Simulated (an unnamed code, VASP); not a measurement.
# LiRuPb: VASP beside the unnamed code

File INCAR:

```
ALGO = Normal ; EDIFF = 1E-6
EDIFFG = -0.04 ; ENCUT = 600
GGA = PE ; IBRION = 2
ISIF = 3 ; ISMEAR = 0
LASPH = True ; LCHARG = False
LREAL = False ; LWAVE = False
NELM = 60 ; NSW = 90
PREC = Accurate ; SIGMA = 0.1
```

Contents of KPOINTS:

```
k-points
0
Gamma
  6 6 6
```

Contents of POSCAR:

```
LiRuPb
1.0
    4.9142422100      0.0000000000      0.0000000000
   -2.4571211000      4.2558585900      0.0000000000
    0.0000000000      0.0000000000      3.0124304700
Li Ru Pb
1 1 1
Direct
    0.6666666700      0.3333333300      0.5000000000
    0.0000000000      0.0000000000      0.0000000000
    0.3333333300      0.6666666700      0.5000000000
```

Input for the unnamed code:

```yaml
crystal:
  lattice:
    - [4.91424221, 0.0, 0.0]
    - [-2.4571211, 4.25585859, 0.0]
    - [0.0, 0.0, 3.01243047]
  atoms:
    - { symbol: Li, position: [0.66666667, 0.33333333, 0.5] }
    - { symbol: Ru, position: [0.0, 0.0, 0.0] }
    - { symbol: Pb, position: [0.33333333, 0.66666667, 0.5] }
basis:
  ecutwfc: 420
kpoints:
  mp_grid: { grid: [6, 6, 6] }
hamiltonian:
  xc: pbe
scf:
  occupations: { method: gaussian, width: 0.1 }
  lower_state_search: "off"
output:
  forces: true
  stress: true
  eigenvalues: true
relax:
  adjacent_minimum: "off"
  f_tol: 0.04
  max_steps: 70
  cell: { stress_tol: 0.4 }
```

Alike in both runs: task relaxation of cell and atoms; functional PBE; k mesh 6 × 6 × 6; occupations gaussian, width 0.1 eV; no spin polarisation.

```csv
,VASP,unnamed code
version,VASP 6.6.1,unnamed code
potentials or method,"VASP PAW PBE potentials, release 64 (Li_sv, Ru_pv, Pb_d), cutoff 600 eV","scalar-relativistic, plane waves, PAW"
valence electrons in the cell,31,33
```

```csv
,VASP,unnamed code,unnamed code less VASP
"gap on the k mesh at the Fermi level, each at its own relaxed structure (eV)",none,none,-
relaxed volume (Å³/atom),16.82,16.82,+0.003
relaxed cell length with the largest relative difference (Å),3.021,3.032,+0.0110
```

A gap of «none» marks a metal or a gap that the smearing closes. VASP's potentials hold 31 valence electrons a cell and the unnamed code's 33, so a difference there can come from the potentials and not from the codes.

Neither program's run includes spin-orbit coupling. Noted on VASP's run: the cutoff is short for stress, so the pressure is rough; the volume moved by over 15 %.

Run times:

- unnamed code: 27 s of wall time on 1 thread of an Arm Neoverse V2, started by `dft run input.yaml --threads 1 --pin off --max-ram 2048MiB --backend cpu --events-out ev --progress --plain --runs-dir out`.

Each time is that of a single run on a host shared with other jobs, which can slow it. The unnamed code's time covers its whole relaxation, of 6 steps. The unnamed code was a development build. These times show the scale of the cost.
